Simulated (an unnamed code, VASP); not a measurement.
**Cu in VASP and in the unnamed code**

```
CELL_PARAMETERS angstrom
7.45251 1.80750 0.00000
0.00000 3.61500 0.00000
0.00000 0.00000 24.08281
ATOMIC_POSITIONS crystal
Cu 0.99069 0.00466 0.29427
Cu 0.76156 0.61922 0.31080
Cu 0.52898 0.23551 0.32764
Cu 0.29504 0.85248 0.34263
Cu 0.06352 0.46824 0.36035
Cu 0.82127 0.08937 0.38149
Cu 0.58331 0.70834 0.39939
Cu 0.34973 0.32514 0.41680
Cu 0.11639 0.94180 0.43534
Cu 0.88183 0.55909 0.45395
Cu 0.64603 0.17699 0.47258
Cu 0.41086 0.79457 0.49113
Cu 0.17738 0.41131 0.50887
Cu 0.94221 0.02890 0.52742
Cu 0.70641 0.64680 0.54605
Cu 0.47184 0.26408 0.56466
Cu 0.23851 0.88075 0.58320
Cu 0.00492 0.49754 0.60061
Cu 0.76697 0.11652 0.61851
Cu 0.52472 0.73764 0.63965
Cu 0.29320 0.35340 0.65737
Cu 0.05926 0.97037 0.67236
Cu 0.82668 0.58666 0.68920
Cu 0.59755 0.20123 0.70573
```

Alike in both runs: functional PBE; k mesh 12 × 12 × 1; occupations gaussian, width 0.1 eV; no spin polarisation.

The unnamed code relaxed the structure, and its values are those at the end. VASP's run is a single point on that final structure, the one shown.

|  | VASP | unnamed code |
| --- | --- | --- |
| version | VASP 6.6.1 | unnamed code |
| potentials or method | VASP PAW PBE potentials, release 64 (Cu) | scalar-relativistic, plane waves, PAW |
| plane-wave cutoff (eV) | 520 | 420 |
| valence electrons in the cell | 264 | 456 |

```tsv
	VASP	unnamed code	unnamed code less VASP
gap on the k mesh at the Fermi level (eV)	none	none	-
rms of the force components (eV/Å)	0.009	0.001	-0.0085
```

A gap of «none» marks a metal or a gap that the smearing closes. With one functional, cell and mesh, what is left measures potentials, basis and numerics. VASP's potentials hold 264 valence electrons a cell and the unnamed code's 456, so a difference there can come from the potentials and not from the codes. The unnamed code's warnings: xc potential rough in thin density.

Cost of the runs:

|  | VASP | unnamed code |
| --- | --- | --- |
| wall time | not given | 7.5 min |
| run on | 1 MPI rank | 8 threads |
| processor | AMD EPYC 7R13 (Zen 3) | Arm Neoverse V2 |
| GPUs | 1 NVIDIA H100 GPU | none |
| launch command | `mpirun -np 1 vasp_std > vasp.out` | `dft run input.yaml --threads 8 --pin off --max-ram 20480MiB --backend cpu --events-out ev --progress --plain --runs-dir out` |

Each run was timed once on a host shared with other jobs, which can slow it. The unnamed code's time covers its whole relaxation, of 5 steps. The unnamed code was a development build.
